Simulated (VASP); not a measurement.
# LiSi64 (a cell with a defect) in VASP: single point with PBEsol

Aim: the single point of LiSi64 (a cell with a defect) with PBEsol.

Program: VASP 6.6.1. These are calculated values, not measurements. Logs are shortened: lines on timing, memory, paths and dates and some standing lists are left out, and cuts for length are marked.

## Step 1: The cell of the first run

The cell holds a defect, 65 atoms: a = 10.866 Å, b = 10.866 Å, c = 10.866 Å, α = 90.00°, β = 90.00°, γ = 90.00°.

## Step 2: Single point, PBEsol

File INCAR:

```
SYSTEM = LiSi64
PREC = Accurate
ENCUT = 650
EDIFF = 1E-6
ISMEAR = -1
SIGMA = 0.05
LREAL = Auto
LASPH = .TRUE.
NELM = 120
ALGO = Normal
ISIF = 2
LWAVE = .FALSE.
LCHARG = .FALSE.
GGA = PS
NELECT = 258.0
NBANDS = 168
GGA_COMPAT = .FALSE.
```

File KPOINTS:

```
Automatic mesh
0
G
  1 1 1
  0 0 0
```

File POSCAR:

```
LiSi64
1.0
   10.8655790000      0.0000000000      0.0000000000
    0.0000000000     10.8655790000      0.0000000000
    0.0000000000      0.0000000000     10.8655790000
Si Li
64 1
Direct
    0.9996000000      0.9999100000      0.9994700000
    0.9990100000      0.9992800000      0.4987600000
    0.9990200000      0.4991300000      0.9989000000
    0.9998900000      0.5006500000      0.5002700000
    0.4988400000      0.9992900000      0.9989100000
    0.5003800000      0.0001900000      0.5002500000
    0.5003900000      0.5006500000      0.9997900000
    0.5051900000      0.5054400000      0.5050900000
    0.1245400000      0.1248400000      0.1245200000
    0.1215400000      0.1217900000      0.6281900000
    0.1215000000      0.6284500000      0.1215300000
    0.1249000000      0.6255200000      0.6251800000
    0.6281600000      0.1217900000      0.1215500000
    0.6252400000      0.1251800000      0.6251900000
    0.6252400000      0.6255200000      0.1248400000
    0.6292000000      0.6294800000      0.6292200000
    0.2490800000      0.2494000000      0.9995300000
    0.2454700000      0.2458900000      0.5040600000
    0.2502400000      0.7508000000      0.9989200000
    0.2494000000      0.7502400000      0.5002800000
    0.7504200000      0.2505900000      0.9989300000
    0.7499000000      0.2497400000      0.5003000000
    0.7498700000      0.7502200000      0.9998600000
    0.7509700000      0.7513200000      0.4991900000
    0.3748500000      0.3750300000      0.1233300000
    0.3752700000      0.3754600000      0.6260900000
    0.3749600000      0.8750100000      0.1251400000
    0.3751900000      0.8753200000      0.6246100000
    0.8748000000      0.3751600000      0.1251400000
    0.8751200000      0.3753700000      0.6246400000
    0.8750800000      0.8752400000      0.1246700000
    0.8753000000      0.8755000000      0.6254000000
    0.2491500000      0.9998300000      0.2489800000
    0.2503500000      0.9991800000      0.7504300000
    0.2456300000      0.5043700000      0.2454300000
    0.2494600000      0.5005900000      0.7497900000
    0.7505800000      0.9991700000      0.2502100000
    0.7499400000      0.0001800000      0.7497700000
    0.7499300000      0.5005600000      0.2493200000
    0.7510900000      0.4994900000      0.7509400000
    0.3746800000      0.1237100000      0.3747500000
    0.3748400000      0.1255300000      0.8747200000
    0.3751800000      0.6264500000      0.3751900000
    0.3750400000      0.6249800000      0.8750200000
    0.8747100000      0.1255100000      0.3748800000
    0.8748800000      0.1250700000      0.8749600000
    0.8749600000      0.6249700000      0.3750800000
    0.8752100000      0.6257700000      0.8752300000
    0.9995000000      0.2493500000      0.2490700000
    0.9989300000      0.2505300000      0.7505100000
    0.9989200000      0.7507700000      0.2503200000
    0.9998900000      0.7501300000      0.7498400000
    0.5040900000      0.2458000000      0.2455600000
    0.5003200000      0.2496700000      0.7498700000
    0.5003000000      0.7501400000      0.2493900000
    0.4992100000      0.7513000000      0.7510400000
    0.1234000000      0.3750700000      0.3746400000
    0.1252800000      0.3751800000      0.8746500000
    0.1252600000      0.8750900000      0.3748100000
    0.1247500000      0.8752500000      0.8748800000
    0.6261800000      0.3755100000      0.3751500000
    0.6247200000      0.3754000000      0.8749300000
    0.6247100000      0.8753200000      0.3750100000
    0.6255100000      0.8755800000      0.8751600000
    0.3747500000      0.3750800000      0.3747500000
```

Potentials or basis: VASP PAW PBE potentials, release 64 (Si, Li_sv).

Launch:

```
$ cat potpaw_PBE.64/Si/POTCAR potpaw_PBE.64/Li_sv/POTCAR > POTCAR
$ mpirun -np 1 vasp_gam > vasp.out
```

OUTCAR:

```text
SYSTEM = LiSi64
   PREC = Accurate
   ENCUT = 650
   EDIFF = 1E-6
   ISMEAR = -1
   LREAL = Auto
   LASPH = .TRUE.
   NELM = 120
   ISIF = 2
   GGA = PS
   NELECT = 258.0

 ion  position               nearest neighbor table
   1  1.000  1.000  0.999-  46 2.35  31 2.35  60 2.35   9 2.35
   2  0.999  0.999  0.499-  32 2.35  59 2.35  45 2.35  10 2.35
   3  0.999  0.499  0.999-  48 2.35  29 2.35  58 2.35  11 2.35
   4  1.000  0.501  0.500-  30 2.35  47 2.35  57 2.35  12 2.35
   5  0.499  0.999  0.999-  64 2.35  27 2.35  42 2.35  13 2.35
   6  0.500  0.000  0.500-  28 2.35  63 2.35  41 2.35  14 2.35
   7  0.500  0.501  1.000-  62 2.35  44 2.35  25 2.35  15 2.35
   8  0.505  0.505  0.505-  16 2.33  61 2.39  26 2.39  43 2.39  65 2.45
   9  0.125  0.125  0.125-  33 2.35  17 2.35  49 2.35   1 2.35
  10  0.122  0.122  0.628-  18 2.33  34 2.34  50 2.34   2 2.35
  11  0.121  0.628  0.122-  35 2.33  51 2.34  19 2.34   3 2.35
  12  0.125  0.626  0.625-  36 2.35  20 2.35  52 2.35   4 2.35
  13  0.628  0.122  0.122-  53 2.33  21 2.34  37 2.34   5 2.35
  14  0.625  0.125  0.625-  54 2.35  22 2.35  38 2.35   6 2.35
  15  0.625  0.626  0.125-  55 2.35  39 2.35  23 2.35   7 2.35
  16  0.629  0.629  0.629-   8 2.33  40 2.34  56 2.34  24 2.35
  17  0.249  0.249  1.000-   9 2.35  42 2.35  58 2.35  25 2.35
[... 32 lines left out ...]
  50  0.999  0.251  0.751-  10 2.34  46 2.35  30 2.35  58 2.35
  51  0.999  0.751  0.250-  11 2.34  31 2.35  47 2.35  59 2.35
  52  1.000  0.750  0.750-  12 2.35  32 2.35  48 2.35  60 2.35
  53  0.504  0.246  0.246-  13 2.33  41 2.39  25 2.39  61 2.39  65 2.43
  54  0.500  0.250  0.750-  14 2.35  42 2.35  26 2.35  62 2.35
  55  0.500  0.750  0.249-  15 2.35  27 2.35  43 2.35  63 2.35
  56  0.499  0.751  0.751-  16 2.34  44 2.35  28 2.35  64 2.35
  57  0.123  0.375  0.375-   4 2.35  49 2.35  18 2.39  35 2.39  65 2.73
  58  0.125  0.375  0.875-  36 2.35  17 2.35   3 2.35  50 2.35
  59  0.125  0.875  0.375-   2 2.35  20 2.35  33 2.35  51 2.35
  60  0.125  0.875  0.875-  19 2.35  34 2.35   1 2.35  52 2.35
  61  0.626  0.376  0.375-  39 2.35  22 2.35   8 2.39  53 2.39  65 2.73
  62  0.625  0.375  0.875-   7 2.35  40 2.35  21 2.35  54 2.35
  63  0.625  0.875  0.375-   6 2.35  24 2.35  37 2.35  55 2.35
  64  0.626  0.876  0.875-   5 2.35  23 2.35  38 2.35  56 2.35
  65  0.375  0.375  0.375-  35 2.43  18 2.43  53 2.43   8 2.45  26 2.73  57 2.73  41 2.73  43 2.73
                            25 2.73  61 2.73

  LATTYP: Found a simple cubic cell.
 ALAT       =    10.8655790000

  Lattice vectors:

 A1 = (  10.8655790000,   0.0000000000,   0.0000000000)
 A2 = (   0.0000000000,  10.8655790000,   0.0000000000)
 A3 = (   0.0000000000,   0.0000000000,  10.8655790000)

Analysis of symmetry for initial positions (statically):
=====================================================================
 Subroutine PRICEL returns:
 Original cell was already a primitive cell.

 Routine SETGRP: Setting up the symmetry group for a
 simple cubic supercell.

 Subroutine GETGRP returns: Found  1 space group operations
 (whereof  1 operations were pure point group operations)
 out of a pool of 48 trial point group operations.

The static configuration has the point symmetry C_1 .

Analysis of symmetry for dynamics (positions and initial velocities):
=====================================================================
 Subroutine PRICEL returns:
 Original cell was already a primitive cell.

 Routine SETGRP: Setting up the symmetry group for a
 simple cubic supercell.

 Subroutine GETGRP returns: Found  1 space group operations
 (whereof  1 operations were pure point group operations)
 out of a pool of 48 trial point group operations.

The dynamic configuration has the point symmetry C_1 .

 Subroutine INISYM returns: Found  1 space group operations
 (whereof  1 operations are pure point group operations),
 and found     1 'primitive' translations

----------------------------------------------------------------------------------------

                                     Primitive cell

  volume of cell :    1282.7990

  direct lattice vectors                    reciprocal lattice vectors
[... 150 lines left out ...]
 Generating k-lattice:

  Cartesian coordinates                     Fractional coordinates (reciprocal lattice)
     0.092033752  0.000000000  0.000000000     1.000000000  0.000000000  0.000000000
     0.000000000  0.092033752  0.000000000     0.000000000  1.000000000  0.000000000
     0.000000000  0.000000000  0.092033752     0.000000000  0.000000000  1.000000000

  Length of vectors
     0.092033752  0.092033752  0.092033752

  Shift w.r.t. Gamma in fractional coordinates (k-lattice)
     0.000000000  0.000000000  0.000000000

 Subroutine IBZKPT returns following result:
 ===========================================

 Found      1 irreducible k-points:

 Following reciprocal coordinates:
            Coordinates               Weight
  0.000000  0.000000  0.000000      1.000000
   k-points           NKPTS =      1   k-points in BZ     NKDIM =      1   number of bands    NBANDS=    168
   number of dos      NEDOS =    301   number of ions     NIONS =     65
   total plane-waves  NPLWV = 729000
   dimension x,y,z NGX =    90 NGY =   90 NGZ =   90
   dimension x,y,z NGXF=   180 NGYF=  180 NGZF=  180
   ions per type =              64   1
   NGX,Y,Z   is equivalent  to a cutoff of  13.77, 13.77, 13.77 a.u.
   NGXF,Y,Z  is equivalent  to a cutoff of  27.54, 27.54, 27.54 a.u.
 SYSTEM =  LiSi64
   PREC   = accura    normal or accurate (medium, high low for compatibility)
   ISTART =      0    job   : 0-new  1-cont  2-samecut
   ICHARG =      2    charge: 1-file 2-atom 10-const
   ISPIN  =      1    spin polarized calculation?
   LNONCOLLINEAR =      F non collinear calculations
   LSORBIT =      F    spin-orbit coupling
   LASPH  =      T    aspherical Exc in radial PAW
   ENCUT  =  650.0 eV  47.77 Ry    6.91 a.u.  22.59 22.59 22.59*2*pi/ulx,y,z
   NELM   =    120;   NELMIN=  2; NELMDL= -5     # of ELM steps
   EDIFF  = 0.1E-05   stopping-criterion for ELM
   LREAL  =      T    real-space projection
   EDIFFG = 0.1E-04   stopping-criterion for IOM
   NSW    =      0    number of steps for IOM
   IBRION =     -1    ionic relax: 0-MD 1-quasi-New 2-CG
   NFREE  =      0    steps in history (QN), initial steepest desc. (CG)
   ISIF   =      2    stress and relaxation
   ISYM   =      2    0-nonsym 1-usesym 2-fastsym
   POTIM  = 0.5000    time-step for ionic-motion
   TEBEG  =    0.0;   TEEND  =   0.0 temperature during run
   PSTRESS=    0.0 pullay stress
   NELECT =     258.0000    total number of electrons
   NUPDOWN=      -1.0000    fix difference up-down
   EMIN   =  10.00;   EMAX   =-10.00  energy-range for DOS
   EFERMI =   0.00;   METHOD = LEGACY
   ISMEAR =    -1;   SIGMA  =   0.05  broadening in eV -4-tet -1-fermi 0-gaus
   EFERMI_NEDOS =   21; number of points for ismear=-14 and -15
   IALGO  =     38    algorithm
   IMIX   =      4    mixing-type and parameters
     AMIX     =   0.40;   BMIX     =  1.00
     AMIX_MAG =   1.60;   BMIX_MAG =  1.00
  volume/ion in A,a.u.               =      19.74       133.18
  Fermi-wavevector in a.u.,A,eV,Ry     =   0.959169  1.812567 12.517434  0.920005
  Thomas-Fermi vector in A             =   2.088341
   LORBIT       =      0    0 simple, 1 ext, 2 COOP (PROOUT), +10 PAW based schemes
   GGA     = PS    functional components
   LHFCALC =     F    Hartree Fock is set to
   AEXX    =    0.0000 exact exchange contribution
   IVDW    =     0    specifies the selected vdW correction
   LEPSILON=     F    determine dielectric tensor
   LRPA    =     F    only Hartree local field effects (RPA)
 non-spin polarized calculation
  energy-cutoff  :      650.00
  volume of cell :     1282.80
 maximum number of plane-waves:     24245
 NGX is ok and might be reduce to    90

 number of electron     258.0000000 magnetization

 Free energy of the ion-electron system (eV)
  ---------------------------------------------------
  ext. energy  EPLUGINS =         0.00000000
  ---------------------------------------------------
  free energy    TOTEN  =      -368.83445387 eV

  energy without entropy =     -368.81245701  energy(sigma->0) =     -368.82345544

 E-fermi :   6.1371     XC(G=0):  -9.5385

 val. band max:        5.8944382440   @ k =   0.0000   0.0000   0.0000
 cond. band min:       6.4172296519   @ k =   0.0000   0.0000   0.0000
 fundamental gap:      0.5227914079
 Fermi energy:         6.1371243351

 k-point     1 :       0.0000    0.0000    0.0000
  band No.  band energies     occupation
      1     -40.0443      2.00000
      2      -6.1200      2.00000
      3      -5.0583      2.00000
      4      -5.0489      2.00000
      5      -5.0471      2.00000
      6      -5.0471      2.00000
[... 133 lines left out ...]
    140       6.8831      0.00000
    141       6.8969      0.00000
 [bands above 141 left out]

------------------------ aborting loop because EDIFF is reached ----------------------------------------

  FORCE on cell =-STRESS in cart. coord.  units (eV):
  Direction    XX          YY          ZZ          XY          YZ          ZX
  --------------------------------------------------------------------------------------
  -------------------------------------------------------------------------------------
  Total        1.8705535      1.8581408      1.8637786     -0.6069489     -0.5948869     -0.6033314
  in kB        2.3362650      2.3207619      2.3278034     -0.7580609     -0.7429958     -0.7535427
  external PRESSURE =       2.3282767 kB  Pullay stress =       0.0000000 kB

 VOLUME and BASIS-vectors are now :
 -----------------------------------------------------------------------------
  energy-cutoff  :      650.00
  volume of cell :     1282.80
      direct lattice vectors                 reciprocal lattice vectors
    10.865579000  0.000000000  0.000000000     0.092033752  0.000000000  0.000000000
     0.000000000 10.865579000  0.000000000     0.000000000  0.092033752  0.000000000
     0.000000000  0.000000000 10.865579000     0.000000000  0.000000000  0.092033752

 POSITION                                       TOTAL-FORCE (eV/Angst)
 -----------------------------------------------------------------------------------
     10.86123     10.86460     10.85982         0.023956      0.024559      0.023544
     10.85482     10.85776      5.41932         0.020624      0.022120      0.052360
     10.85493      5.42334     10.85363         0.019523      0.049626      0.017732
     10.86438      5.43985      5.43572         0.015292      0.022384      0.016430
      5.42019     10.85786     10.85374         0.052691      0.021686      0.018827
      5.43692      0.00206      5.43551         0.020398      0.017721      0.018974
[... 57 lines left out ...]
      6.79653      9.51368      9.50912        -0.051741     -0.027172     -0.023412
      4.07188      4.07546      4.07188         0.031053      0.030677      0.029730
 -----------------------------------------------------------------------------------
    total drift:                                0.003684      0.017308      0.009344

  FREE ENERGIE OF THE ION-ELECTRON SYSTEM (eV)
  ---------------------------------------------------
  free  energy   TOTEN  =      -368.8344538700 eV

  energy  without entropy=     -368.8124570064  energy(sigma->0) =     -368.82345544
```

Wall time 4.9 min (1 thread of Intel Xeon Platinum 8375C at 2.90GHz (Ice Lake), shared host); peak memory 1.2 GiB.

Results:

* Free energy: -368.8345 eV
* Largest force: 0.180 eV/Å

Forces in eV/Å, atoms in the order of the input:
```
Si   0.024  0.025  0.024
Si   0.021  0.022  0.052
Si   0.020  0.050  0.018
Si   0.015  0.022  0.016
Si   0.053  0.022  0.019
Si   0.020  0.018  0.019
Si   0.017  0.021  0.012
Si  -0.105 -0.106 -0.101
Si  -0.030 -0.028 -0.031
Si  -0.030 -0.027 -0.025
Si  -0.025 -0.018 -0.027
Si  -0.029 -0.023 -0.024
Si  -0.020 -0.029 -0.031
Si  -0.023 -0.031 -0.024
Si  -0.021 -0.023 -0.028
Si  -0.018 -0.016 -0.020
Si   0.034  0.035  0.010
Si   0.067  0.060 -0.036
Si   0.028  0.028  0.020
Si   0.037  0.028  0.014
Si   0.031  0.032  0.023
Si   0.030  0.034  0.014
Si   0.031  0.030  0.022
Si   0.027  0.028  0.044
Si  -0.010 -0.013 -0.007
Si  -0.009 -0.008 -0.016
Si  -0.031 -0.019 -0.024
Si  -0.035 -0.025 -0.025
Si  -0.019 -0.030 -0.027
Si  -0.025 -0.033 -0.027
Si  -0.030 -0.027 -0.030
Si  -0.025 -0.026 -0.053
Si   0.033  0.008  0.034
Si   0.031  0.022  0.028
Si   0.062 -0.040  0.066
Si   0.036  0.014  0.032
Si   0.026  0.023  0.030
Si   0.030  0.018  0.034
Si   0.031  0.017  0.033
Si   0.028  0.042  0.027
Si  -0.010 -0.006 -0.011
Si  -0.025 -0.029 -0.018
Si  -0.010 -0.014 -0.009
Si  -0.030 -0.028 -0.023
Si  -0.018 -0.027 -0.027
Si  -0.026 -0.032 -0.029
Si  -0.023 -0.028 -0.031
Si  -0.025 -0.051 -0.027
Si   0.012  0.034  0.032
Si   0.022  0.033  0.029
Si   0.022  0.027  0.029
Si   0.019  0.032  0.030
Si  -0.041  0.067  0.066
Si   0.013  0.035  0.032
Si   0.018  0.031  0.036
Si   0.042  0.028  0.026
Si  -0.006 -0.010 -0.010
Si  -0.028 -0.028 -0.017
Si  -0.025 -0.022 -0.028
Si  -0.029 -0.026 -0.026
Si  -0.015 -0.011 -0.008
Si  -0.029 -0.033 -0.022
Si  -0.028 -0.024 -0.033
Si  -0.052 -0.027 -0.023
Li   0.031  0.031  0.030
```

Levels at points of the mesh, in eV from the Fermi level:
```csv
k point,band 125,band 126,band 127,band 128,band 129,band 130,band 131,band 132,band 133,band 134
"(0.00, 0.00, 0.00)",-1.44,-1.44,-0.27,-0.27,-0.24,0.28,0.28,0.28,0.30,0.30
```

Caveat: the k points lie up to 0.58 Å⁻¹ apart; the cell carries a net charge on a neutralising background, which shifts energy and pressure; the cell is charged against a uniform background, so pressure and absolute levels hang on convention; the PAW data sets were made with another functional, which shifts forces and pressure a little.
